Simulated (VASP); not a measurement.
# Ti4C in VASP: single point with LDA

Aim: the single point of Ti4C with LDA.

All numbers are computed with VASP 6.6.1; they aren't measurements. Logs are shortened: lines on timing, memory, paths and dates and some standing lists are left out, and cuts for length are marked.

### 1 The cell of the first run

The cell holds a slab with vacuum, 5 atoms: a = 2.864 Å, b = 2.864 Å, c = 23.741 Å, α = 90.00°, β = 90.00°, γ = 120.00°.

### 2 Single point, LDA, collinear spin

INCAR

```
  PREC = Accurate
  ENCUT = 520
  EDIFF = 1E-6
  ISMEAR = 0
  SIGMA = 0.1
  LREAL = False
  LASPH = True
  NELM = 200
  ALGO = Normal
  ISIF = 2
  LWAVE = False
  LCHARG = True
  ISPIN = 2
  MAGMOM = 0 0 0 0 2
  LORBIT = 11
  LMAXMIX = 4
  LDIPOL = True
  IDIPOL = 3
  DIPOL = 0.5 0.5 0.369
  LELF = True
  LVHAR = True
  LVACPOTAV = True
  NBANDS = 38
  GGA_COMPAT = False
  NELMDL = -8
```

KPOINTS

```
Automatic mesh
0
Gamma
  9 9 1
```

POSCAR

```
Ti4C
1.0
    2.8641158420      0.0000000000      0.0000000000
   -1.4320579210      2.4803970786      0.0000000000
    0.0000000000      0.0000000000     23.7412386371
Ti C
4 1
Direct
    0.6666666667      0.3333333333      0.1684832060
    0.3333333333      0.6666666667      0.2640000202
    0.6666666667      0.3333333333      0.3633628936
    0.3333333333      0.6666666667      0.4524295805
    0.3333333333      0.6666666667      0.5960615136
```

Potentials or basis: VASP PAW LDA potentials, release 64 (Ti_sv, C).

Command:

```bash
> cat potpaw_LDA.64/Ti_sv/POTCAR potpaw_LDA.64/C/POTCAR > POTCAR
> mpirun -np 1 vasp_std > vasp.out
```

OUTCAR:

```text
PREC = Accurate
   ENCUT = 520
   EDIFF = 1E-6
   ISMEAR = 0
   LREAL = False
   LASPH = True
   NELM = 200
   ISIF = 2
   ISPIN = 2
   LORBIT = 11
   NELMDL = -8

 ion  position               nearest neighbor table
   1  0.667  0.333  0.168-   2 2.81   2 2.81   2 2.81
   2  0.333  0.667  0.264-   1 2.81   1 2.81   1 2.81   3 2.88   3 2.88   3 2.88
   3  0.667  0.333  0.363-   4 2.68   4 2.68   4 2.68   2 2.88   2 2.88   2 2.88
   4  0.333  0.667  0.452-   3 2.68   3 2.68   3 2.68
   5  0.333  0.667  0.596-

  LATTYP: Found a hexagonal cell.
 ALAT       =     2.8641158420
 C/A-ratio  =     8.2892033517

  Lattice vectors:

 A1 = (   2.8641158420,   0.0000000000,   0.0000000000)
 A2 = (  -1.4320579210,   2.4803970786,   0.0000000000)
 A3 = (   0.0000000000,   0.0000000000,  23.7412386371)

Analysis of symmetry for initial positions (statically):
=====================================================================
 Subroutine PRICEL returns:
 Original cell was already a primitive cell.

 Routine SETGRP: Setting up the symmetry group for a
 hexagonal supercell.

 Subroutine GETGRP returns: Found  6 space group operations
 (whereof  6 operations were pure point group operations)
 out of a pool of 24 trial point group operations.

The static configuration has the point symmetry C_3v.

Analysis of symmetry for dynamics (positions and initial velocities):
=====================================================================
 Subroutine PRICEL returns:
 Original cell was already a primitive cell.

 Routine SETGRP: Setting up the symmetry group for a
 hexagonal supercell.

 Subroutine GETGRP returns: Found  6 space group operations
 (whereof  6 operations were pure point group operations)
 out of a pool of 24 trial point group operations.

The dynamic configuration has the point symmetry C_3v.

Analysis of structural, dynamic, and magnetic symmetry:
=====================================================================
 Subroutine PRICEL returns:
 Original cell was already a primitive cell.

 Routine SETGRP: Setting up the symmetry group for a
 hexagonal supercell.

 Subroutine GETGRP returns: Found  6 space group operations
 (whereof  6 operations were pure point group operations)
 out of a pool of 24 trial point group operations.

The overall configuration has the point symmetry C_3v.

 Subroutine INISYM returns: Found  6 space group operations
 (whereof  6 operations are pure point group operations),
 and found     1 'primitive' translations

----------------------------------------------------------------------------------------

                                     Primitive cell

  volume of cell :     168.6612

  direct lattice vectors                    reciprocal lattice vectors
     2.864115842  0.000000000  0.000000000     0.349147889  0.201580628  0.000000000
    -1.432057921  2.480397079  0.000000000     0.000000000  0.403161255  0.000000000
     0.000000000  0.000000000 23.741238637     0.000000000  0.000000000  0.042120802

  length of vectors
     2.864115842  2.864115842 23.741238637     0.403161255  0.403161255  0.042120802

  position of ions in fractional coordinates (direct lattice)
     0.666666667  0.333333333  0.168483206
     0.333333333  0.666666667  0.264000020
     0.666666667  0.333333333  0.363362894
     0.333333333  0.666666667  0.452429581
     0.333333333  0.666666667  0.596061514

  ion indices of the primitive-cell ions
   primitive index   ion index
                 1           1
                 2           2
                 3           3
                 4           4
                 5           5

----------------------------------------------------------------------------------------

 KPOINTS: Automatic mesh

Automatic generation of k-mesh.
 Grid dimensions read from file:
 generate k-points for:    9    9    1

 Generating k-lattice:
[... 26 lines left out ...]
  0.333333  0.111111  0.000000     12.000000
  0.444444  0.111111  0.000000      6.000000
  0.222222  0.222222  0.000000      6.000000
  0.333333  0.222222  0.000000     12.000000
  0.333333  0.333333  0.000000      2.000000
   k-points           NKPTS =     12   k-points in BZ     NKDIM =     12   number of bands    NBANDS=     38
   number of dos      NEDOS =    301   number of ions     NIONS =      5
   total plane-waves  NPLWV = 103680
   dimension x,y,z NGX =    24 NGY =   24 NGZ =  180
   dimension x,y,z NGXF=    48 NGYF=   48 NGZF=  360
   ions per type =               4   1
   NGX,Y,Z   is equivalent  to a cutoff of  13.93, 13.93, 12.60 a.u.
   NGXF,Y,Z  is equivalent  to a cutoff of  27.86, 27.86, 25.21 a.u.
 SYSTEM =  unknown system
   PREC   = accura    normal or accurate (medium, high low for compatibility)
   ISTART =      0    job   : 0-new  1-cont  2-samecut
   ICHARG =      2    charge: 1-file 2-atom 10-const
   ISPIN  =      2    spin polarized calculation?
   LNONCOLLINEAR =      F non collinear calculations
   LSORBIT =      F    spin-orbit coupling
   LASPH  =      T    aspherical Exc in radial PAW
   ENCUT  =  520.0 eV  38.22 Ry    6.18 a.u.   5.33  5.33 44.14*2*pi/ulx,y,z
   NELM   =    200;   NELMIN=  2; NELMDL= -8     # of ELM steps
   EDIFF  = 0.1E-05   stopping-criterion for ELM
   LREAL  =      F    real-space projection
   EDIFFG = 0.1E-04   stopping-criterion for IOM
   NSW    =      0    number of steps for IOM
   IBRION =     -1    ionic relax: 0-MD 1-quasi-New 2-CG
   NFREE  =      0    steps in history (QN), initial steepest desc. (CG)
   ISIF   =      2    stress and relaxation
   ISYM   =      2    0-nonsym 1-usesym 2-fastsym
   POTIM  = 0.5000    time-step for ionic-motion
   TEBEG  =    0.0;   TEEND  =   0.0 temperature during run
   PSTRESS=    0.0 pullay stress
   NELECT =      52.0000    total number of electrons
   NUPDOWN=      -1.0000    fix difference up-down
   EMIN   =  10.00;   EMAX   =-10.00  energy-range for DOS
   EFERMI =   0.00;   METHOD = LEGACY
   ISMEAR =     0;   SIGMA  =   0.10  broadening in eV -4-tet -1-fermi 0-gaus
   EFERMI_NEDOS =   21; number of points for ismear=-14 and -15
   IALGO  =     38    algorithm
   IMIX   =      4    mixing-type and parameters
     AMIX     =   0.40;   BMIX     =  1.00
     AMIX_MAG =   1.60;   BMIX_MAG =  1.00
  volume/ion in A,a.u.               =      33.73       227.64
  Fermi-wavevector in a.u.,A,eV,Ry     =   1.105955  2.089952 16.641790  1.223137
  Thomas-Fermi vector in A             =   2.242450
   LORBIT       =     11    0 simple, 1 ext, 2 COOP (PROOUT), +10 PAW based schemes
   GGA     = CA    functional components
   LHFCALC =     F    Hartree Fock is set to
   AEXX    =    0.0000 exact exchange contribution
   IVDW    =     0    specifies the selected vdW correction
   LEPSILON=     F    determine dielectric tensor
   LRPA    =     F    only Hartree local field effects (RPA)
 spin polarized calculation
 Gauss-broadening in eV      SIGMA  =   0.10
  energy-cutoff  :      520.00
  volume of cell :      168.66
 maximum number of plane-waves:      4577
 NGX is ok and might be reduce to    24

 dipolmoment           0.000000      0.000000     -0.145706 electrons x Angstroem

 number of electron      52.0000003 magnetization       0.0058544

 number of electron      52.0000003 magnetization      -0.1553035

 dipolmoment           0.000000      0.000000      0.064377 electrons x Angstroem

 Free energy of the ion-electron system (eV)
  ---------------------------------------------------
  ext. energy  EPLUGINS =         0.00000000
  ---------------------------------------------------
  free energy    TOTEN  =       -35.51084822 eV

  energy without entropy =      -35.46922037  energy(sigma->0) =      -35.49003430

 E-fermi :   0.7230     XC(G=0):  -6.5006

 val. band max:        0.7221111213   @ k =   0.3333  -0.0000   0.0000
 cond. band min:       0.7250864263   @ k =   0.2222   0.0000   0.0000
 fundamental gap:      0.0029753050
 Fermi energy:         0.7229676113

 spin component 1

 k-point     1 :       0.0000    0.0000    0.0000
  band No.  band energies     occupation
      1     -55.5259      1.00000
      2     -55.3744      1.00000
      3     -55.1954      1.00000
      4     -55.1165      1.00000
      5     -32.4433      1.00000
      6     -32.2262      1.00000
[... 481 lines left out ...]
     37       3.6279      0.00000
     38       3.7442      0.00000
 Fermi energy:         0.7229676113

 spin component 2

 k-point     1 :       0.0000    0.0000    0.0000
  band No.  band energies     occupation
      1     -55.5499      1.00000
      2     -55.4985      1.00000
      3     -55.2062      1.00000
      4     -55.1249      1.00000
      5     -32.4649      1.00000
      6     -32.3116      1.00000
[... 481 lines left out ...]
     37       3.6257      0.00000
     38       3.7114      0.00000

------------------------ aborting loop because EDIFF is reached ----------------------------------------

  FORCE on cell =-STRESS in cart. coord.  units (eV):
  Direction    XX          YY          ZZ          XY          YZ          ZX
  --------------------------------------------------------------------------------------
  -------------------------------------------------------------------------------------
  Total       -4.9479906     -4.9479906     -4.0276100     -0.0000000      0.0000000     -0.0000000
  in kB      -47.0028603    -47.0028603    -38.2598115     -0.0000000      0.0000000     -0.0000000
  external PRESSURE =     -44.0885107 kB  Pullay stress =       0.0000000 kB

 VOLUME and BASIS-vectors are now :
 -----------------------------------------------------------------------------
  energy-cutoff  :      520.00
  volume of cell :      168.66
      direct lattice vectors                 reciprocal lattice vectors
     2.864115842  0.000000000  0.000000000     0.349147889  0.201580628  0.000000000
    -1.432057921  2.480397079  0.000000000     0.000000000  0.403161255  0.000000000
     0.000000000  0.000000000 23.741238637     0.000000000  0.000000000  0.042120802

 POSITION                                       TOTAL-FORCE (eV/Angst)
 -----------------------------------------------------------------------------------
      1.43206      0.82680      4.00000        -0.000000      0.000000      0.580172
     -0.00000      1.65360      6.26769        -0.000000      0.000000     -0.471530
      1.43206      0.82680      8.62669         0.000000     -0.000000     -0.315237
     -0.00000      1.65360     10.74124         0.000000      0.000000      1.048706
     -0.00000      1.65360     14.15124        -0.000000     -0.000000     -0.842111
 -----------------------------------------------------------------------------------
    total drift:                                0.000000      0.000000     -0.000849

  FREE ENERGIE OF THE ION-ELECTRON SYSTEM (eV)
  ---------------------------------------------------
  free  energy   TOTEN  =       -35.5108482204 eV

  energy  without entropy=      -35.4692203743  energy(sigma->0) =      -35.49003430

 vacuum level on the upper side and lower side of the slab         7.035         5.393

 total charge

# of ion       s       p       d       tot
------------------------------------------
    1        2.268   6.068   1.957  10.293
    2        2.263   6.129   1.952  10.344
    3        2.272   6.141   1.981  10.393
    4        2.272   6.078   1.977  10.327
    5        1.055   0.852   0.000   1.907
--------------------------------------------------
tot         10.129  25.267   7.868  43.264

 magnetization (x)

# of ion       s       p       d       tot
------------------------------------------
    1       -0.003  -0.012  -0.140  -0.155
    2       -0.000  -0.001  -0.006  -0.007
    3       -0.000  -0.001  -0.008  -0.009
    4       -0.001  -0.002  -0.027  -0.030
    5        0.006   0.079   0.000   0.086
--------------------------------------------------
tot          0.003   0.063  -0.181  -0.115
```

Run time: 15 min. Hardware: 1 thread of Oxide Virtual Turin-like, shared host; peak memory 0.3 GiB.

What came out:

| Item | Value |
| --- | --- |
| Free energy | -35.5108 eV |
| Largest force | 1.049 eV/Å |
| Net moment | -0.16 μB per cell |
| Site moments | Ti -0.15, -0.01, -0.03 (each value once); C +0.09 μB |
| Valence electrons inside the program's atomic spheres | Ti 10.29, 10.34, 10.39, 10.33; C 1.91 |

Forces in eV/Å, atoms in the order of the input:
```
Ti   0.000  0.000  0.580
Ti   0.000  0.000 -0.472
Ti   0.000  0.000 -0.315
Ti   0.000  0.000  1.049
C    0.000  0.000 -0.842
```

Levels at points of the mesh, in eV from the Fermi level:
Spin up:
| k point | band 23 | band 24 | band 25 | band 26 | band 27 | band 28 |
| --- | --- | --- | --- | --- | --- | --- |
| (0.00, 0.00, 0.00) | -0.16 | 0.36 | 0.57 | 0.57 | 0.57 | 0.72 |
Spin down:
```tsv
k point	band 22	band 23	band 24	band 25	band 26	band 27	band 28	band 29	band 30	band 31
(0.00, 0.00, 0.00)	-1.59	-0.28	0.32	0.51	0.54	0.54	0.70	0.70	0.76	0.76
```
